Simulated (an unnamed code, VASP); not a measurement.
**PbF2 in VASP and in the unnamed code**

INCAR

```
PREC     = Accurate       # precision mode
ENCUT    = 520            # plane-wave cutoff, eV
EDIFF    = 1E-6           # SCF threshold, eV
ISMEAR   = 0              # smearing method
SIGMA    = 0.05           # smearing width, eV
LREAL    = F              # projectors in reciprocal space
LASPH    = T              # aspherical terms in the spheres
NELM     = 60             # most SCF steps
ALGO     = Normal         # electronic algorithm
ISIF     = 2              # what is computed and relaxed
LWAVE    = F              # write WAVECAR
LCHARG   = F              # write CHGCAR
GGA      = CA             # functional
NBANDS   = 21             # bands
```

Contents of KPOINTS:

```
regular mesh
0
Gamma
  8 8 8
```

File POSCAR:

```
PbF2
1.0
    0.0000000000      2.9698500000      2.9698500000
    2.9698500000      0.0000000000      2.9698500000
    2.9698500000      2.9698500000      0.0000000000
Pb F
1 2
Direct
    0.0000000000      0.0000000000      0.0000000000
    0.3341793357      0.3341793357      0.1658206643
    0.8341793357      0.8341793357      0.6658206643
```

Input for the unnamed code:

```yaml
crystal:
  lattice:
    - [0.0, 2.96985, 2.96985]
    - [2.96985, 0.0, 2.96985]
    - [2.96985, 2.96985, 0.0]
  atoms:
    - { symbol: Pb, position: [0.0, 0.0, 0.0] }
    - { symbol: F, position: [0.3341793357, 0.3341793357, 0.1658206643] }
    - { symbol: F, position: [0.8341793357, 0.8341793357, 0.6658206643] }
basis:
  ecutwfc: 420
kpoints:
  mp_grid: { grid: [8, 8, 8] }
hamiltonian:
  xc: lda
scf:
  occupations: { method: gaussian, width: 0.05 }
output:
  forces: true
  stress: true
  eigenvalues: true
```

Change from the starting cell: all F atoms moved -0.500 Å, as atom 2 towards its neighbour atom 3 (F) at 2.970 Å.

Alike in both runs: task single point; functional LDA; k mesh 8 × 8 × 8; occupations gaussian, width 0.05 eV; no spin polarisation.

```csv
,VASP,unnamed code
version,VASP 6.6.1,unnamed code
potentials or method,"VASP PAW LDA potentials, release 64 (Pb_d, F)","scalar-relativistic, plane waves, PAW"
plane-wave cutoff (eV),520,420
valence electrons in the cell,28,28
```

VASP gave:

| Item | Value |
| --- | --- |
| gap on the k mesh at the Fermi level (eV) | 3.93 |
| least direct gap on the mesh (eV) | 4.46 |
| pressure (GPa) | 0.6 |
| traceless stress, the component that is largest in VASP (GPa) | 0.03 |
| rms of the force components (eV/Å) | 0.449 |

Estimate the unnamed code's values.

gap on the k mesh at the Fermi level (eV): 3.97; least direct gap on the mesh (eV): 4.50; pressure (GPa): 0.5; traceless stress, the component that is largest in VASP (GPa): 0.14; rms of the force components (eV/Å): 0.432.

LDA's correlation is that of Perdew and Zunger in VASP and of Perdew and Wang (1992) in the unnamed code. Atom by atom the forces differ by 0.017 eV/Å (rms over components).

Neither program's run includes spin-orbit coupling.
